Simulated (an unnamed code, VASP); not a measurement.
## CsBr in VASP and in the unnamed code

The input POSCAR:

```
CsBr
1.0
    0.0000000000      4.1720165172      4.1720165172
    4.1720165172      0.0000000000      4.1720165172
    4.1720165172      4.1720165172      0.0000000000
Cs Br
1 1
Direct
    0.0000000000      0.0000000000      0.0000000000
    0.2500000000      0.2500000000      0.2500000000
```

The input INCAR.step1:

```
SYSTEM = CsBr
ALGO = Normal
EDIFF = 1E-5
ENCUT = 550
GGA = PE
GGA_COMPAT = .False.
ISMEAR = 0
LASPH = .True.
LCHARG = .False.
LREAL = .False.
LWAVE = .True.
NBANDS = 15
NELM = 120
PREC = Accurate
SIGMA = 0.01
```

Contents of INCAR.step2:

```
SYSTEM = CsBr
ALGO = Normal
EDIFF = 1E-6
ENCUT = 550
GGA_COMPAT = .False.
ISIF = 2
ISMEAR = 0
ISTART = 1
LASPH = .True.
LCHARG = .False.
LMIXTAU = .True.
LREAL = .False.
LWAVE = .False.
METAGGA = R2SCAN
NBANDS = 15
NELM = 120
PREC = Accurate
SIGMA = 0.01
```

File KPOINTS:

```
k-points
0
Gamma
  4 4 4
  0 0 0
```

Input for the unnamed code:

```yaml
crystal:
  lattice:
    - [0.0, 4.1720165172, 4.1720165172]
    - [4.1720165172, 0.0, 4.1720165172]
    - [4.1720165172, 4.1720165172, 0.0]
  atoms:
    - { symbol: Cs, position: [0.0, 0.0, 0.0] }
    - { symbol: Br, position: [0.25, 0.25, 0.25] }
kpoints:
  mp_grid: { grid: [4, 4, 4] }
hamiltonian:
  xc: r2scan
scf:
  occupations: { method: fixed }
  n_extra_bands: 4
output:
  forces: true
  stress: true
  eigenvalues: true
```

Alike in both runs: task single point; functional r2SCAN; k mesh 4 × 4 × 4; no spin polarisation.

|  | VASP | unnamed code |
| --- | --- | --- |
| version | VASP 6.6.1 | unnamed code |
| potentials or method | VASP PAW PBE potentials, release 64 (Cs_sv, Br) | plane waves, PAW |
| plane-wave cutoff (eV) | 550 | 500 |
| occupations | gaussian, width 0.01 eV | fixed |
| valence electrons in the cell | 16 | 16 |

|  | VASP | unnamed code | unnamed code less VASP |
| --- | --- | --- | --- |
| gap on the k mesh at the Fermi level (eV) | 4.50 | 4.51 | +0.005 |
| pressure (GPa) | -0.4 | -0.4 | -0.01 |

VASP's potentials were made for PBE, not for r2SCAN.

Neither program's run includes spin-orbit coupling.

How long it took:

|  | VASP | unnamed code |
| --- | --- | --- |
| wall time | not given | 3.8 s |
| run on | 1 core | 2 threads |
| processor | Intel Xeon Platinum 8375C (Ice Lake) | Intel Xeon Platinum 8259CL (Skylake/Cascade Lake) |
| launch command | `mpirun -np 1 vasp_std > vasp.out` | `dft run input.yaml --threads 2 --pin off --max-ram 2764MiB --backend cpu --events-out ev --progress --plain --runs-dir out` |

Each run was timed once on a host shared with other jobs, which can slow it. A time includes anything else that the run computed. The unnamed code was a development build. These times show the scale of the cost.
